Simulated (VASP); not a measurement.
# CdS (P6_3mc) in VASP: notebook

CdS is run at these levels: PBE; tasks: single point.

Everything below comes from runs of VASP 6.6.1. Logs are shortened: lines on timing, memory, paths and dates and some standing lists are left out, and cuts for length are marked.

## 1. The cell of the first run

Symmetry: P6_3mc, No. 186, hexagonal system. Conventional cell: a = 4.150 Å, b = 4.150 Å, c = 6.737 Å, α = 90.00°, β = 90.00°, γ = 120.00°. Cd (site symmetry 3m) has 4 S at 2.53 to 2.54 Å within 3.3 Å. S (site symmetry 3m) has 4 Cd at 2.53 to 2.54 Å within 3.3 Å.

## 2. Single point, PBE

File INCAR:

```
ALGO = Normal
EDIFF = 1E-6
ENCUT = 500
GGA = PE
GGA_COMPAT = False
ISIF = 2
ISMEAR = 0
LASPH = True
LCHARG = False
LREAL = False
LWAVE = False
NBANDS = 26
NELM = 120
PREC = Accurate
SIGMA = 0.05
```

File KPOINTS:

```
k-points
0
Gamma
  6 6 4
```

File POSCAR:

```
CdS
1.0
    4.1500000000      0.0000000000      0.0000000000
   -2.0750000000      3.5940100000      0.0000000000
    0.0000000000      0.0000000000      6.7370000000
Cd S
2 2
Direct
    0.3333333333      0.6666666667      0.0000000000
    0.6666666667      0.3333333333      0.5000000000
    0.3333333333      0.6666666667      0.3750000000
    0.6666666667      0.3333333333      0.8750000000
```

Potentials or basis: VASP PAW PBE potentials, release 64 (Cd, S).

Run with:

```sh
> cat potpaw_PBE.64/Cd/POTCAR potpaw_PBE.64/S/POTCAR > POTCAR
> mpirun -np 1 vasp_std > vasp.out
```

OUTCAR:

```text
EDIFF = 1E-6
   ENCUT = 500
   GGA = PE
   ISIF = 2
   ISMEAR = 0
   LASPH = True
   LREAL = False
   NELM = 120
   PREC = Accurate

 ion  position               nearest neighbor table
   1  0.333  0.667  0.000-   3 2.53   4 2.54   4 2.54   4 2.54
   2  0.667  0.333  0.500-   4 2.53   3 2.54   3 2.54   3 2.54
   3  0.333  0.667  0.375-   1 2.53   2 2.54   2 2.54   2 2.54
   4  0.667  0.333  0.875-   2 2.53   1 2.54   1 2.54   1 2.54

  LATTYP: Found a hexagonal cell.
 ALAT       =     4.1500000000
 C/A-ratio  =     1.6233734940

  Lattice vectors:

 A1 = (   4.1500000000,   0.0000000000,   0.0000000000)
 A2 = (  -2.0750000000,   3.5940100000,   0.0000000000)
 A3 = (   0.0000000000,   0.0000000000,   6.7370000000)

Analysis of symmetry for initial positions (statically):
=====================================================================
 Subroutine PRICEL returns:
 Original cell was already a primitive cell.

 Routine SETGRP: Setting up the symmetry group for a
 hexagonal supercell.

 Subroutine GETGRP returns: Found 12 space group operations
 (whereof  6 operations were pure point group operations)
 out of a pool of 24 trial point group operations.

The static configuration has the point symmetry C_3v.
 The point group associated with its full space group is C_6v.

Analysis of symmetry for dynamics (positions and initial velocities):
=====================================================================
 Subroutine PRICEL returns:
 Original cell was already a primitive cell.

 Routine SETGRP: Setting up the symmetry group for a
 hexagonal supercell.

 Subroutine GETGRP returns: Found 12 space group operations
 (whereof  6 operations were pure point group operations)
 out of a pool of 24 trial point group operations.

The dynamic configuration has the point symmetry C_3v.
 The point group associated with its full space group is C_6v.

 Subroutine INISYM returns: Found 12 space group operations
 (whereof  6 operations are pure point group operations),
 and found     1 'primitive' translations

----------------------------------------------------------------------------------------

                                     Primitive cell

  volume of cell :     100.4833

  direct lattice vectors                    reciprocal lattice vectors
     4.150000000  0.000000000  0.000000000     0.240963855  0.139120370  0.000000000
    -2.075000000  3.594010000  0.000000000     0.000000000  0.278240739  0.000000000
     0.000000000  0.000000000  6.737000000     0.000000000  0.000000000  0.148434021

  length of vectors
     4.150000000  4.150003961  6.737000000     0.278241005  0.278240739  0.148434021

  position of ions in fractional coordinates (direct lattice)
     0.333333333  0.666666667  0.000000000
     0.666666667  0.333333333  0.500000000
     0.333333333  0.666666667  0.375000000
     0.666666667  0.333333333  0.875000000

  ion indices of the primitive-cell ions
   primitive index   ion index
                 1           1
                 2           2
                 3           3
                 4           4

----------------------------------------------------------------------------------------

 KPOINTS: k-points

Automatic generation of k-mesh.
 Grid dimensions read from file:
 generate k-points for:    6    6    4

 Generating k-lattice:

  Cartesian coordinates                     Fractional coordinates (reciprocal lattice)
     0.040160643  0.023186728  0.000000000     0.166666667  0.000000000  0.000000000
     0.000000000  0.046373457  0.000000000     0.000000000  0.166666667  0.000000000
     0.000000000  0.000000000  0.037108505     0.000000000  0.000000000  0.250000000

  Length of vectors
     0.046373501  0.046373457  0.037108505

  Shift w.r.t. Gamma in fractional coordinates (k-lattice)
     0.000000000  0.000000000  0.000000000

 Subroutine IBZKPT returns following result:
 ===========================================

 Found     21 irreducible k-points:

 Following reciprocal coordinates:
            Coordinates               Weight
  0.000000  0.000000  0.000000      1.000000
  0.166667  0.000000  0.000000      6.000000
  0.333333 -0.000000  0.000000      6.000000
  0.500000 -0.000000  0.000000      3.000000
  0.166667  0.166667  0.000000      6.000000
  0.333333  0.166667  0.000000     12.000000
[... 13 lines left out ...]
  0.333333  0.166667  0.500000     12.000000
  0.333333  0.333333  0.500000      2.000000
   k-points           NKPTS =     21   k-points in BZ     NKDIM =     21   number of bands    NBANDS=     26
   number of dos      NEDOS =    301   number of ions     NIONS =      4
   total plane-waves  NPLWV =  45000
   dimension x,y,z NGX =    30 NGY =   30 NGZ =   50
   dimension x,y,z NGXF=    60 NGYF=   60 NGZF=  100
   ions per type =               2   2
   NGX,Y,Z   is equivalent  to a cutoff of  12.02, 12.02, 12.34 a.u.
   NGXF,Y,Z  is equivalent  to a cutoff of  24.04, 24.04, 24.68 a.u.
 SYSTEM =  unknown system
   PREC   = accura    normal or accurate (medium, high low for compatibility)
   ISTART =      0    job   : 0-new  1-cont  2-samecut
   ICHARG =      2    charge: 1-file 2-atom 10-const
   ISPIN  =      1    spin polarized calculation?
   LNONCOLLINEAR =      F non collinear calculations
   LSORBIT =      F    spin-orbit coupling
   LASPH  =      T    aspherical Exc in radial PAW
   ENCUT  =  500.0 eV  36.75 Ry    6.06 a.u.   7.57  7.57 12.28*2*pi/ulx,y,z
   NELM   =    120;   NELMIN=  2; NELMDL= -5     # of ELM steps
   EDIFF  = 0.1E-05   stopping-criterion for ELM
   LREAL  =      F    real-space projection
   EDIFFG = 0.1E-04   stopping-criterion for IOM
   NSW    =      0    number of steps for IOM
   IBRION =     -1    ionic relax: 0-MD 1-quasi-New 2-CG
   NFREE  =      0    steps in history (QN), initial steepest desc. (CG)
   ISIF   =      2    stress and relaxation
   ISYM   =      2    0-nonsym 1-usesym 2-fastsym
   POTIM  = 0.5000    time-step for ionic-motion
   TEBEG  =    0.0;   TEEND  =   0.0 temperature during run
   PSTRESS=    0.0 pullay stress
   NELECT =      36.0000    total number of electrons
   NUPDOWN=      -1.0000    fix difference up-down
   EMIN   =  10.00;   EMAX   =-10.00  energy-range for DOS
   EFERMI =   0.00;   METHOD = LEGACY
   ISMEAR =     0;   SIGMA  =   0.05  broadening in eV -4-tet -1-fermi 0-gaus
   EFERMI_NEDOS =   21; number of points for ismear=-14 and -15
   IALGO  =     38    algorithm
   IMIX   =      4    mixing-type and parameters
     AMIX     =   0.40;   BMIX     =  1.00
     AMIX_MAG =   1.60;   BMIX_MAG =  1.00
  volume/ion in A,a.u.               =      25.12       169.52
  Fermi-wavevector in a.u.,A,eV,Ry     =   1.162727  2.197235 18.394174  1.351934
  Thomas-Fermi vector in A             =   2.299285
   LORBIT       =      0    0 simple, 1 ext, 2 COOP (PROOUT), +10 PAW based schemes
   GGA     = PE    functional components
   LHFCALC =     F    Hartree Fock is set to
   AEXX    =    0.0000 exact exchange contribution
   IVDW    =     0    specifies the selected vdW correction
   LEPSILON=     F    determine dielectric tensor
   LRPA    =     F    only Hartree local field effects (RPA)
 non-spin polarized calculation
 Gauss-broadening in eV      SIGMA  =   0.05
  energy-cutoff  :      500.00
  volume of cell :      100.48
 maximum number of plane-waves:      2566
   NGX = 15   NGY = 15   NGZ = 25

 number of electron      35.9999973 magnetization

 Free energy of the ion-electron system (eV)
  ---------------------------------------------------
  ext. energy  EPLUGINS =         0.00000000
  ---------------------------------------------------
  free energy    TOTEN  =       -12.26545794 eV

  energy without entropy =      -12.26545794  energy(sigma->0) =      -12.26545794

 E-fermi :   1.4479     XC(G=0):  -9.0849

 val. band max:        1.2064802867   @ k =   0.0000   0.0000   0.0000
 cond. band min:       2.4047416624   @ k =   0.0000   0.0000   0.0000
 fundamental gap:      1.1982613757
 Fermi energy:         1.4478973230

 k-point     1 :       0.0000    0.0000    0.0000
  band No.  band energies     occupation
      1     -11.0903      2.00000
      2     -10.6656      2.00000
      3      -6.4674      2.00000
      4      -6.4453      2.00000
      5      -6.4453      2.00000
      6      -6.3599      2.00000
[... 18 lines left out ...]
     25       8.7933      0.00000
     26       8.9081      0.00000

 k-point     2 :       0.1667    0.0000    0.0000
  band No.  band energies     occupation
      1     -10.9981      2.00000
      2     -10.6268      2.00000
      3      -6.4340      2.00000
      4      -6.4101      2.00000
      5      -6.3768      2.00000
      6      -6.3149      2.00000
[... 18 lines left out ...]
     25       8.7539      0.00000
     26       9.3610      0.00000

 k-point     3 :       0.3333   -0.0000    0.0000
  band No.  band energies     occupation
      1     -10.7990      2.00000
      2     -10.5624      2.00000
      3      -6.3791      2.00000
      4      -6.3572      2.00000
      5      -6.2412      2.00000
      6      -6.2036      2.00000
[... 18 lines left out ...]
     25       9.5412      0.00000
     26      10.0306      0.00000

 k-point     4 :       0.5000   -0.0000    0.0000
  band No.  band energies     occupation
      1     -10.6811      2.00000
      2     -10.5481      2.00000
      3      -6.3626      2.00000
      4      -6.3415      2.00000
      5      -6.1646      2.00000
      6      -6.1546      2.00000
[... 18 lines left out ...]
     25       9.5937      0.00000
     26      11.3435      0.00000
[... 409 lines left out ...]
      1     -10.7054      2.00000
      2     -10.7054      2.00000
      3      -6.3302      2.00000
      4      -6.3302      2.00000
      5      -6.3010      2.00000
      6      -6.3010      2.00000
[... 18 lines left out ...]
     25       9.1942      0.00000
     26       9.1942      0.00000

 k-point    20 :       0.3333    0.1667    0.5000
  band No.  band energies     occupation
      1     -10.6052      2.00000
      2     -10.6052      2.00000
      3      -6.3069      2.00000
      4      -6.3069      2.00000
      5      -6.2538      2.00000
      6      -6.2538      2.00000
[... 18 lines left out ...]
     25       9.6707      0.00000
     26       9.6707      0.00000

 k-point    21 :       0.3333    0.3333    0.5000
  band No.  band energies     occupation
      1     -10.5730      2.00000
      2     -10.5730      2.00000
      3      -6.2776      2.00000
      4      -6.2776      2.00000
      5      -6.2543      2.00000
      6      -6.2543      2.00000
[... 18 lines left out ...]
     25      10.5398      0.00000
     26      10.5399      0.00000

------------------------ aborting loop because EDIFF is reached ----------------------------------------

  FORCE on cell =-STRESS in cart. coord.  units (eV):
  Direction    XX          YY          ZZ          XY          YZ          ZX
  --------------------------------------------------------------------------------------
  -------------------------------------------------------------------------------------
  Total        1.3725456      1.3725491      1.7780262      0.0000000      0.0000000      0.0000000
  in kB       21.8848435     21.8848992     28.3501150      0.0000000      0.0000000      0.0000000
  external PRESSURE =      24.0399525 kB  Pullay stress =       0.0000000 kB

 VOLUME and BASIS-vectors are now :
 -----------------------------------------------------------------------------
  energy-cutoff  :      500.00
  volume of cell :      100.48
      direct lattice vectors                 reciprocal lattice vectors
     4.150000000  0.000000000  0.000000000     0.240963855  0.139120370  0.000000000
    -2.075000000  3.594010000  0.000000000     0.000000000  0.278240739  0.000000000
     0.000000000  0.000000000  6.737000000     0.000000000  0.000000000  0.148434021

 POSITION                                       TOTAL-FORCE (eV/Angst)
 -----------------------------------------------------------------------------------
     -0.00000      2.39601      0.00000        -0.000000     -0.000000     -0.068600
      2.07500      1.19800      3.36850         0.000000     -0.000000     -0.068600
     -0.00000      2.39601      2.52637        -0.000000      0.000000      0.068600
      2.07500      1.19800      5.89487        -0.000000      0.000000      0.068600
 -----------------------------------------------------------------------------------
    total drift:                               -0.000000     -0.000000     -0.000695

  FREE ENERGIE OF THE ION-ELECTRON SYSTEM (eV)
  ---------------------------------------------------
  free  energy   TOTEN  =       -12.2654579353 eV

  energy  without entropy=      -12.2654579353  energy(sigma->0) =      -12.26545794
```

Wall time 84 s (1 thread of Intel Xeon 8481C, shared host); peak memory 0.21 GiB.

Results:

- Free energy: -12.2655 eV
- Pressure: 2.4 GPa
- Largest force: 0.069 eV/Å
- Band gap on the k mesh: 1.20 eV

Forces on the atoms (eV/Å):
```
Cd   0.000  0.000 -0.069
Cd   0.000  0.000 -0.069
S    0.000  0.000  0.069
S    0.000  0.000  0.069
```

Levels at points of the mesh, in eV from the valence-band top:
```tsv
k point	band 14	band 15	band 16	band 17	band 18	band 19	band 20	band 21	band 22	band 23
(0.00, 0.00, 0.00)	-0.76	-0.76	-0.04	0.00	0.00	1.20	2.79	6.47	6.47	6.81
(0.50, 0.00, 0.00)	-3.47	-2.62	-1.85	-1.28	-0.73	3.71	3.88	5.11	6.39	7.00
(0.00, 0.00, 0.50)	-2.45	-0.39	-0.39	-0.39	-0.39	2.84	2.84	6.20	6.20	6.83
(0.50, 0.00, 0.50)	-4.08	-1.32	-1.32	-1.31	-1.31	3.48	3.48	5.39	5.39	7.90
```

PBE gaps usually lie below the measured ones, often by a third to a half.

## 3. Single point, PBE

File INCAR:

```
  ALGO = Normal
  EDIFF = 1E-6
  ENCUT = 500
  GGA = PE
  GGA_COMPAT = False
  ISIF = 2
  ISMEAR = 0
  LASPH = True
  LCHARG = True
  LELF = True
  LREAL = False
  LVHAR = True
  LWAVE = False
  NBANDS = 26
  NELM = 120
  PREC = Accurate
  SIGMA = 0.05
```

KPOINTS is that of step 2.

File POSCAR:

```
CdS
1.0
    4.2330000000      0.0000000000      0.0000000000
   -2.1165000000      3.6658902000      0.0000000000
    0.0000000000      0.0000000000      6.4753940792
Cd S
2 2
Direct
    0.3333333333      0.6666666667      0.0000000000
    0.6666666667      0.3333333333      0.5000000000
    0.3333333333      0.6666666667      0.3750000000
    0.6666666667      0.3333333333      0.8750000000
```

Potentials or basis: VASP PAW PBE potentials, release 64 (Cd, S).

Run with:

```sh
> cat potpaw_PBE.64/Cd/POTCAR potpaw_PBE.64/S/POTCAR > POTCAR
> mpirun -np 1 vasp_std > vasp.out
```

Run time: 64 s. Hardware: 1 thread of Intel Xeon 8481C, shared host; peak memory 0.22 GiB.

The run converged. Its results:

| Item | Value |
| --- | --- |
| Free energy | -12.1636 eV |
| Pressure | 2.9 GPa |
| Largest force | 0.671 eV/Å |
| Band gap on the k mesh | 1.20 eV |

Forces on the atoms (eV/Å):
```
Cd   0.000  0.000 -0.671
Cd   0.000  0.000 -0.671
S    0.000  0.000  0.671
S    0.000  0.000  0.671
```

Stress tensor (GPa, compression positive):
```
0.31 0.00 0.00
0.00 0.31 0.00
0.00 0.00 8.08
```

Levels at points of the mesh, in eV from the valence-band top:
| k point | band 14 | band 15 | band 16 | band 17 | band 18 | band 19 | band 20 | band 21 | band 22 | band 23 |
| --- | --- | --- | --- | --- | --- | --- | --- | --- | --- | --- |
| (0.00, 0.00, 0.00) | -0.97 | -0.97 | -0.07 | -0.07 | 0.00 | 1.20 | 2.49 | 6.22 | 6.22 | 7.44 |
| (0.50, 0.00, 0.00) | -3.35 | -2.67 | -2.02 | -1.31 | -0.69 | 3.64 | 3.73 | 5.31 | 6.59 | 6.85 |
| (0.00, 0.00, 0.50) | -2.37 | -0.53 | -0.53 | -0.53 | -0.53 | 2.77 | 2.77 | 6.42 | 6.42 | 6.57 |
| (0.50, 0.00, 0.50) | -4.09 | -1.40 | -1.40 | -1.19 | -1.19 | 3.53 | 3.53 | 5.47 | 5.47 | 7.85 |

Caveat: the stress differs along the axes, from 0 to 8 GPa.

## 4. Single point, PBE

File INCAR:

```
PREC = Accurate ; ENCUT = 500
EDIFF = 1E-6 ; ISMEAR = 0
SIGMA = 0.05 ; LREAL = F
LASPH = T ; NELM = 120
ALGO = Normal ; ISIF = 2
LWAVE = F ; LCHARG = F
GGA = PE ; NBANDS = 26
GGA_COMPAT = F
```

File KPOINTS:

```
regular mesh
0
Gamma
  6 6 4
```

File POSCAR:

```
CdS
1.0
    4.0670000000      0.0000000000      0.0000000000
   -2.0335000000      3.5221298000      0.0000000000
    0.0000000000      0.0000000000      7.0147855060
Cd S
2 2
Direct
    0.3333333333      0.6666666667      0.0000000000
    0.6666666667      0.3333333333      0.5000000000
    0.3333333333      0.6666666667      0.3750000000
    0.6666666667      0.3333333333      0.8750000000
```

Run with:

```sh
> cat potpaw_PBE.64/Cd/POTCAR potpaw_PBE.64/S/POTCAR > POTCAR
> mpirun -np 1 vasp_std > vasp.out
```

Run time: 34 s. Hardware: 1 thread of Intel Xeon 8481C, shared host; peak memory 0.22 GiB.

The run converged. Its results:

```yaml
Free_energy: -12.2032 eV
Pressure: 2.7 GPa
Largest_force: 0.341 eV/Å
Band_gap_on_the_k_mesh: 1.10 eV
```

Forces on the atoms (eV/Å):
```
Cd   0.000  0.000  0.341
Cd   0.000  0.000  0.341
S    0.000  0.000 -0.341
S    0.000  0.000 -0.341
```

Stress tensor (GPa, compression positive):
```
 4.46  0.00  0.00
 0.00  4.46  0.00
 0.00  0.00 -0.92
```

Levels at points of the mesh, in eV from the valence-band top:
```csv
k point,band 14,band 15,band 16,band 17,band 18,band 19,band 20,band 21,band 22,band 23
"(0.00, 0.00, 0.00)",-0.62,-0.62,-0.24,0.00,0.00,1.10,3.02,6.22,6.67,6.67
"(0.50, 0.00, 0.00)",-3.66,-2.63,-1.75,-1.35,-0.82,3.55,4.04,4.85,5.96,7.09
"(0.00, 0.00, 0.50)",-2.63,-0.32,-0.32,-0.32,-0.32,2.85,2.85,5.91,5.91,7.01
"(0.50, 0.00, 0.50)",-4.16,-1.50,-1.50,-1.31,-1.31,3.32,3.32,5.27,5.27,7.80
```

Caveat: the stress differs along the axes, from -1 to 4 GPa.

[end of part 1 of 2]
